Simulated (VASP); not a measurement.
# MgMo (L11 type) (R-3m) in VASP: further runs

Runs on MgMo (L11 type). Level: PBEsol. Tasks: electric field gradients, single point.

Program: VASP 6.6.1. These are calculated values, not measurements. Logs are shortened: lines on timing, memory, paths and dates and some standing lists are left out, and cuts for length are marked.

### 1 The cell of the first run

It takes space group R-3m (No. 166, trigonal). The conventional cell has a = 2.816 Å, b = 2.816 Å, c = 14.629 Å, α = 90.00°, β = 90.00°, γ = 120.00°. Within 3.7 Å of Mg (site symmetry -3m) lie 6 Mg at 2.82 Å and 6 Mo at 2.93 Å. Within 3.7 Å of Mo (site symmetry -3m) lie 6 Mo at 2.82 Å and 6 Mg at 2.93 Å.

### 2 Electric field gradients, PBEsol

INCAR

```
SYSTEM = MgMo
ALGO = Normal
EDIFF = 1E-8
ENCUT = 520
GGA = PS
ISIF = 2
ISMEAR = -1
LASPH = .True.
LCHARG = .False.
LEFG = .True.
LREAL = .False.
LWAVE = .False.
NBANDS = 15
NELM = 100
PREC = Accurate
SIGMA = 0.03
```

KPOINTS

```
k-points
0
Gamma
  13 13 13
  0 0 0
```

POSCAR

```
MgMo
1.0
    1.4078522627     -0.8128238828      4.8762299438
    0.0000000000      1.6256477657      4.8762299438
   -1.4078522627     -0.8128238828      4.8762299438
Mg Mo
1 1
Direct
    0.0000000000      0.0000000000      0.0000000000
    0.5000000000      0.5000000000      0.5000000000
```

Potentials or basis: VASP PAW PBE potentials, release 64 (Mg, Mo_sv).

Started as:

```console
> cat potpaw_PBE.64/Mg/POTCAR potpaw_PBE.64/Mo_sv/POTCAR > POTCAR
> mpirun -np 1 vasp_std > vasp.out
```

OUTCAR:

```text
SYSTEM = MgMo
   EDIFF = 1E-8
   ENCUT = 520
   GGA = PS
   ISIF = 2
   ISMEAR = -1
   LASPH = .True.
   LREAL = .False.
   NELM = 100
   PREC = Accurate

 ion  position               nearest neighbor table
   1  0.000  0.000  0.000-   2 2.93   2 2.93   2 2.93   2 2.93   2 2.93   2 2.93
   2  0.500  0.500  0.500-   1 2.93   1 2.93   1 2.93   1 2.93   1 2.93   1 2.93

  LATTYP: Found a trigonal (rhomboedric) cell.
 ALAT       =     5.1400728714
 COS(alpha) =     0.8499604994

  Lattice vectors:

 A1 = (   1.4078522627,  -0.8128238828,   4.8762299438)
 A2 = (   0.0000000000,   1.6256477657,   4.8762299438)
 A3 = (  -1.4078522627,  -0.8128238828,   4.8762299438)

Analysis of symmetry for initial positions (statically):
=====================================================================
 Subroutine PRICEL returns:
 Original cell was already a primitive cell.

 Routine SETGRP: Setting up the symmetry group for a
 trigonal (rhombohedral) supercell.

 Subroutine GETGRP returns: Found 12 space group operations
 (whereof 12 operations were pure point group operations)
 out of a pool of 12 trial point group operations.

The static configuration has the point symmetry D_3d.

Analysis of symmetry for dynamics (positions and initial velocities):
=====================================================================
 Subroutine PRICEL returns:
 Original cell was already a primitive cell.

 Routine SETGRP: Setting up the symmetry group for a
 trigonal (rhombohedral) supercell.

 Subroutine GETGRP returns: Found 12 space group operations
 (whereof 12 operations were pure point group operations)
 out of a pool of 12 trial point group operations.

The dynamic configuration has the point symmetry D_3d.

 Subroutine INISYM returns: Found 12 space group operations
 (whereof 12 operations are pure point group operations),
 and found     1 'primitive' translations

----------------------------------------------------------------------------------------

                                     Primitive cell

  volume of cell :      33.4803

  direct lattice vectors                    reciprocal lattice vectors
     1.407852263 -0.812823883  4.876229944     0.355150901 -0.205046468  0.068358822
     0.000000000  1.625647766  4.876229944     0.000000000  0.410092937  0.068358822
    -1.407852263 -0.812823883  4.876229944    -0.355150901 -0.205046468  0.068358822

  length of vectors
     5.140072871  5.140072871  5.140072871     0.415751302  0.415751302  0.415751302

  position of ions in fractional coordinates (direct lattice)
     0.000000000  0.000000000  0.000000000
     0.500000000  0.500000000  0.500000000

  ion indices of the primitive-cell ions
   primitive index   ion index
                 1           1
                 2           2

----------------------------------------------------------------------------------------

 KPOINTS: k-points

Automatic generation of k-mesh.
 Grid dimensions read from file:
 generate k-points for:   13   13   13

 Generating k-lattice:

  Cartesian coordinates                     Fractional coordinates (reciprocal lattice)
     0.027319300 -0.015772805  0.005258371     0.076923077  0.000000000  0.000000000
     0.000000000  0.031545611  0.005258371     0.000000000  0.076923077  0.000000000
    -0.027319300 -0.015772805  0.005258371     0.000000000  0.000000000  0.076923077

  Length of vectors
     0.031980869  0.031980869  0.031980869

  Shift w.r.t. Gamma in fractional coordinates (k-lattice)
     0.000000000  0.000000000  0.000000000

 Subroutine IBZKPT returns following result:
 ===========================================

 Found    231 irreducible k-points:

 Following reciprocal coordinates:
            Coordinates               Weight
  0.000000  0.000000  0.000000      1.000000
  0.076923 -0.000000 -0.000000      6.000000
  0.153846 -0.000000  0.000000      6.000000
  0.230769  0.000000 -0.000000      6.000000
  0.307692 -0.000000  0.000000      6.000000
  0.384615  0.000000 -0.000000      6.000000
[... 16 lines left out ...]
  0.384615  0.153846 -0.000000     12.000000
  0.461538  0.153846 -0.000000     12.000000
 [... further k-points ...]
   k-points           NKPTS =    231   k-points in BZ     NKDIM =    231   number of bands    NBANDS=     15
   number of dos      NEDOS =    301   number of ions     NIONS =      2
   total plane-waves  NPLWV =  64000
   dimension x,y,z NGX =    40 NGY =   40 NGZ =   40
   dimension x,y,z NGXF=    80 NGYF=   80 NGZF=   80
   ions per type =               1   1
   NGX,Y,Z   is equivalent  to a cutoff of  12.94, 12.94, 12.94 a.u.
   NGXF,Y,Z  is equivalent  to a cutoff of  25.87, 25.87, 25.87 a.u.
 SYSTEM =  MgMo
   PREC   = accura    normal or accurate (medium, high low for compatibility)
   ISTART =      0    job   : 0-new  1-cont  2-samecut
   ICHARG =      2    charge: 1-file 2-atom 10-const
   ISPIN  =      1    spin polarized calculation?
   LNONCOLLINEAR =      F non collinear calculations
   LSORBIT =      F    spin-orbit coupling
   LASPH  =      T    aspherical Exc in radial PAW
   ENCUT  =  520.0 eV  38.22 Ry    6.18 a.u.   9.56  9.56  9.56*2*pi/ulx,y,z
   NELM   =    100;   NELMIN=  2; NELMDL= -5     # of ELM steps
   EDIFF  = 0.1E-07   stopping-criterion for ELM
   LREAL  =      F    real-space projection
   EDIFFG = 0.1E-06   stopping-criterion for IOM
   NSW    =      0    number of steps for IOM
   IBRION =     -1    ionic relax: 0-MD 1-quasi-New 2-CG
   NFREE  =      0    steps in history (QN), initial steepest desc. (CG)
   ISIF   =      2    stress and relaxation
   ISYM   =      2    0-nonsym 1-usesym 2-fastsym
   POTIM  = 0.5000    time-step for ionic-motion
   TEBEG  =    0.0;   TEEND  =   0.0 temperature during run
   PSTRESS=    0.0 pullay stress
   NELECT =      16.0000    total number of electrons
   NUPDOWN=      -1.0000    fix difference up-down
   EMIN   =  10.00;   EMAX   =-10.00  energy-range for DOS
   EFERMI =   0.00;   METHOD = LEGACY
   ISMEAR =    -1;   SIGMA  =   0.03  broadening in eV -4-tet -1-fermi 0-gaus
   EFERMI_NEDOS =   21; number of points for ismear=-14 and -15
   IALGO  =     38    algorithm
   IMIX   =      4    mixing-type and parameters
     AMIX     =   0.40;   BMIX     =  1.00
     AMIX_MAG =   1.60;   BMIX_MAG =  1.00
  volume/ion in A,a.u.               =      16.74       112.97
  Fermi-wavevector in a.u.,A,eV,Ry     =   1.279927  2.418711 22.289240  1.638213
  Thomas-Fermi vector in A             =   2.412384
   LORBIT       =      0    0 simple, 1 ext, 2 COOP (PROOUT), +10 PAW based schemes
   GGA     = PS    functional components
   LHFCALC =     F    Hartree Fock is set to
   AEXX    =    0.0000 exact exchange contribution
   IVDW    =     0    specifies the selected vdW correction
   LEPSILON=     F    determine dielectric tensor
   LRPA    =     F    only Hartree local field effects (RPA)
 non-spin polarized calculation
  energy-cutoff  :      520.00
  volume of cell :       33.48
 maximum number of plane-waves:       916
   NGX = 19   NGY = 19   NGZ = 19

 number of electron      15.9999999 magnetization

 Free energy of the ion-electron system (eV)
  ---------------------------------------------------
  ext. energy  EPLUGINS =         0.00000000
  ---------------------------------------------------
  free energy    TOTEN  =       -12.52089274 eV

  energy without entropy =      -12.51420490  energy(sigma->0) =      -12.51754882

 E-fermi :   7.4906     XC(G=0): -11.3700

 val. band max:        7.4893385921   @ k =  -0.1538  -0.3846   0.0769
 cond. band min:       7.4931602101   @ k =  -0.1538   0.3077   0.0769
 fundamental gap:      0.0038216180
 Fermi energy:         7.4906432075

 k-point     1 :       0.0000    0.0000    0.0000
  band No.  band energies     occupation
      1     -53.0911      2.00000
      2     -27.2984      2.00000
      3     -26.5760      2.00000
      4     -26.5760      2.00000
      5       0.0805      2.00000
      6       3.7917      2.00000
      7       6.6537      2.00000
      8       7.2889      1.99760
      9       7.2889      1.99760
     10       9.6876      0.00000
     11       9.6876      0.00000
     12      11.3918      0.00000
     13      21.3582      0.00000
     14      22.4436      0.00000
     15      23.4186      0.00000
[... 397 lines left out ...]
 k-point    24 :       0.4615    0.1538   -0.0000
  band No.  band energies     occupation
      1     -52.9437      2.00000
      2     -27.4440      2.00000
      3     -27.1464      2.00000
      4     -26.9152      2.00000
      5       3.8512      2.00000
      6       4.7618      2.00000
      7       5.7345      2.00000
      8       7.1923      1.99990
      9       7.7909      0.00009
     10       9.9433      0.00000
     11      11.8320      0.00000
     12      12.7026      0.00000
     13      15.5477      0.00000
     14      17.1602      0.00000
     15      18.8018      0.00000

 [... further k-points ...]
[... 5 lines left out ...]
  --------------------------------------------------------------------------------------
  -------------------------------------------------------------------------------------
  Total        0.0596613      0.0596613      0.0336594     -0.0000000      0.0000000      0.0000000
  in kB        2.8550549      2.8550549      1.6107501     -0.0000000      0.0000000      0.0000000
  external PRESSURE =       2.4402866 kB  Pullay stress =       0.0000000 kB

 VOLUME and BASIS-vectors are now :
 -----------------------------------------------------------------------------
  energy-cutoff  :      520.00
  volume of cell :       33.48
      direct lattice vectors                 reciprocal lattice vectors
     1.407852263 -0.812823883  4.876229944     0.355150901 -0.205046468  0.068358822
     0.000000000  1.625647766  4.876229944     0.000000000  0.410092937  0.068358822
    -1.407852263 -0.812823883  4.876229944    -0.355150901 -0.205046468  0.068358822

 POSITION                                       TOTAL-FORCE (eV/Angst)
 -----------------------------------------------------------------------------------
      0.00000      0.00000      0.00000        -0.000000      0.000000      0.000000
      0.00000      0.00000      7.31434         0.000000     -0.000000      0.000000
 -----------------------------------------------------------------------------------
    total drift:                                0.000000      0.000000      0.000000

  FREE ENERGIE OF THE ION-ELECTRON SYSTEM (eV)
  ---------------------------------------------------
  free  energy   TOTEN  =       -12.5208927413 eV

  energy  without entropy=      -12.5142049019  energy(sigma->0) =      -12.51754882

 Electric field gradients (V/A^2)
---------------------------------------------------------------------
 ion       V_xx      V_yy      V_zz      V_xy      V_xz      V_yz
---------------------------------------------------------------------
   1       6.457     6.457   -12.913     0.000     0.000    -0.000
   2     -59.098   -59.098   118.195     0.000    -0.000    -0.000
---------------------------------------------------------------------

 Electric field gradients after diagonalization (V/A^2)
 (convention: |V_zz| > |V_xx| > |V_yy|)
----------------------------------------------------------------------
 ion       V_xx      V_yy      V_zz     asymmetry (V_yy - V_xx)/ V_zz
----------------------------------------------------------------------
   1       6.457     6.457   -12.913       0.000
   2     -59.098   -59.098   118.195       0.000
----------------------------------------------------------------------

           NMR quadrupolar parameters

 Cq : quadrupolar parameter    Cq=e*Q*V_zz/h
 eta: asymmetry parameters     (V_yy - V_xx)/ V_zz
 Q  : nuclear electric quadrupole moment in mb (millibarn)
----------------------------------------------------------------------
 ion       Cq(MHz)       eta       Q (mb)
----------------------------------------------------------------------
   1      -0.031       0.000       1.000
   2       0.286       0.000       1.000
----------------------------------------------------------------------
```

Wall time 3.9 min (1 thread of Intel Xeon Platinum 8259CL at 2.50GHz (Skylake/Cascade Lake), shared host); peak memory 0.33 GiB.

What came out:

```
Free energy                             : -12.5209 eV
Pressure                                : 0.2 GPa
Band gap on the k mesh                  : zero (bands 8 and 9 overlap by 1.64 eV)
Largest electric field gradient by atom : Mg -12.9; Mo +118.2 V/Å²
```

Stress tensor (GPa, compression positive):
```
0.29 0.00 0.00
0.00 0.29 0.00
0.00 0.00 0.16
```

Electric field gradients, principal values (V/Å²):
```
atom    least   middle  greatest (by size)
1 Mg    6.457    6.457             -12.913
2 Mo  -59.098  -59.098             118.195
```

Caveat: without QUAD_EFG the Cq values of the log hold for a quadrupole moment of 1 mb, not for the nuclei; the PAW data sets were made with another functional, which shifts forces and pressure a little.

### 3 Electric field gradients, PBEsol

INCAR

```
  PREC = Accurate
  ENCUT = 520
  EDIFF = 1E-8
  ISMEAR = -1
  SIGMA = 0.03
  LREAL = False
  LASPH = True
  NELM = 80
  ALGO = Normal
  ISIF = 2
  LWAVE = False
  LCHARG = False
  GGA = PS
  LEFG = True
  NBANDS = 15
```

KPOINTS

```
Automatic mesh
0
Gamma
  13 13 13
```

POSCAR is that of step 2.

Potentials or basis: VASP PAW PBE potentials, release 64 (Mg, Mo_sv).

Started as:

```console
> cat potpaw_PBE.64/Mg/POTCAR potpaw_PBE.64/Mo_sv/POTCAR > POTCAR
> mpirun -np 1 vasp_std > vasp.out
```

OUTCAR:

```text
PREC = Accurate
   ENCUT = 520
   EDIFF = 1E-8
   ISMEAR = -1
   LREAL = False
   LASPH = True
   NELM = 80
   ISIF = 2
   GGA = PS

 ion  position               nearest neighbor table
   1  0.000  0.000  0.000-   2 2.93   2 2.93   2 2.93   2 2.93   2 2.93   2 2.93
   2  0.500  0.500  0.500-   1 2.93   1 2.93   1 2.93   1 2.93   1 2.93   1 2.93

  LATTYP: Found a trigonal (rhomboedric) cell.
 ALAT       =     5.1400728714
 COS(alpha) =     0.8499604994

  Lattice vectors:

 A1 = (   1.4078522627,  -0.8128238828,   4.8762299438)
 A2 = (   0.0000000000,   1.6256477657,   4.8762299438)
 A3 = (  -1.4078522627,  -0.8128238828,   4.8762299438)

Analysis of symmetry for initial positions (statically):
=====================================================================
 Subroutine PRICEL returns:
 Original cell was already a primitive cell.

 Routine SETGRP: Setting up the symmetry group for a
 trigonal (rhombohedral) supercell.

 Subroutine GETGRP returns: Found 12 space group operations
 (whereof 12 operations were pure point group operations)
 out of a pool of 12 trial point group operations.

The static configuration has the point symmetry D_3d.

Analysis of symmetry for dynamics (positions and initial velocities):
=====================================================================
 Subroutine PRICEL returns:
 Original cell was already a primitive cell.

 Routine SETGRP: Setting up the symmetry group for a
 trigonal (rhombohedral) supercell.

 Subroutine GETGRP returns: Found 12 space group operations
 (whereof 12 operations were pure point group operations)
 out of a pool of 12 trial point group operations.

The dynamic configuration has the point symmetry D_3d.

 Subroutine INISYM returns: Found 12 space group operations
[... 166 lines left out ...]
     14      22.4436      0.00000
[... 401 lines left out ...]
      2     -27.4440      2.00000
      3     -27.1464      2.00000
      4     -26.9152      2.00000
      5       3.8512      2.00000
      6       4.7618      2.00000
      7       5.7345      2.00000
      8       7.1923      1.99990
      9       7.7909      0.00009
     10       9.9433      0.00000
     11      11.8320      0.00000
     12      12.7026      0.00000
     13      15.5477      0.00000
     14      17.1602      0.00000
     15      18.8018      0.00000

 [... further k-points ...]
[... 5 lines left out ...]
  --------------------------------------------------------------------------------------
  -------------------------------------------------------------------------------------
  Total        0.0596613      0.0596613      0.0336594     -0.0000000      0.0000000      0.0000000
  in kB        2.8550549      2.8550549      1.6107501     -0.0000000      0.0000000      0.0000000
  external PRESSURE =       2.4402866 kB  Pullay stress =       0.0000000 kB

 VOLUME and BASIS-vectors are now :
 -----------------------------------------------------------------------------
  energy-cutoff  :      520.00
  volume of cell :       33.48
      direct lattice vectors                 reciprocal lattice vectors
     1.407852263 -0.812823883  4.876229944     0.355150901 -0.205046468  0.068358822
     0.000000000  1.625647766  4.876229944     0.000000000  0.410092937  0.068358822
    -1.407852263 -0.812823883  4.876229944    -0.355150901 -0.205046468  0.068358822

 POSITION                                       TOTAL-FORCE (eV/Angst)
 -----------------------------------------------------------------------------------
      0.00000      0.00000      0.00000        -0.000000      0.000000      0.000000
      0.00000      0.00000      7.31434         0.000000     -0.000000      0.000000
 -----------------------------------------------------------------------------------
    total drift:                                0.000000      0.000000      0.000000

  FREE ENERGIE OF THE ION-ELECTRON SYSTEM (eV)
  ---------------------------------------------------
  free  energy   TOTEN  =       -12.5208927413 eV

  energy  without entropy=      -12.5142049019  energy(sigma->0) =      -12.51754882

 Electric field gradients (V/A^2)
---------------------------------------------------------------------
 ion       V_xx      V_yy      V_zz      V_xy      V_xz      V_yz
---------------------------------------------------------------------
   1       6.457     6.457   -12.913     0.000     0.000    -0.000
   2     -59.098   -59.098   118.195     0.000    -0.000    -0.000
---------------------------------------------------------------------

 Electric field gradients after diagonalization (V/A^2)
 (convention: |V_zz| > |V_xx| > |V_yy|)
----------------------------------------------------------------------
 ion       V_xx      V_yy      V_zz     asymmetry (V_yy - V_xx)/ V_zz
----------------------------------------------------------------------
   1       6.457     6.457   -12.913       0.000
   2     -59.098   -59.098   118.195       0.000
----------------------------------------------------------------------

           NMR quadrupolar parameters

 Cq : quadrupolar parameter    Cq=e*Q*V_zz/h
 eta: asymmetry parameters     (V_yy - V_xx)/ V_zz
 Q  : nuclear electric quadrupole moment in mb (millibarn)
----------------------------------------------------------------------
 ion       Cq(MHz)       eta       Q (mb)
----------------------------------------------------------------------
   1      -0.031       0.000       1.000
   2       0.286       0.000       1.000
----------------------------------------------------------------------
```

stdout:

```text
POSCAR found type information on POSCAR MgMo
 POSCAR found :  2 types and       2 ions
 scaLAPACK will be used
 -----------------------------------------------------------------------------
|                                                                             |
|                                                                             |
|     You enforced a specific xc type in the INCAR file but a different       |
|     I HOPE YOU KNOW WHAT YOU ARE DOING!                                     |
|                                                                             |
 -----------------------------------------------------------------------------

 LDA part: xc-table for (Slater+PW92), standard interpolation
 POSCAR, INCAR and KPOINTS ok, starting setup
 FFT: planning ... GRIDC
 FFT: planning ... GRID_SOFT
 FFT: planning ... GRID
 WAVECAR not read
 entering main loop
ion   1

ion   2
```

Wall time 4.1 min (1 thread of Intel Xeon Platinum 8259CL at 2.50GHz (Skylake/Cascade Lake), shared host); peak memory 0.32 GiB.

What came out:

```
Free energy                             : -12.5209 eV
Pressure                                : 0.2 GPa
Band gap on the k mesh                  : zero (bands 8 and 9 overlap by 1.64 eV)
Largest electric field gradient by atom : Mg -12.9; Mo +118.2 V/Å²
```

Electric field gradients, principal values (V/Å²):
```tsv
atom	least	middle	greatest (by size)
1 Mg	6.457	6.457	-12.913
2 Mo	-59.098	-59.098	118.195
```

Caveat: without QUAD_EFG the Cq values of the log hold for a quadrupole moment of 1 mb, not for the nuclei; the PAW data sets were made with another functional, which shifts forces and pressure a little.

(Continued in part 2 of 3.)
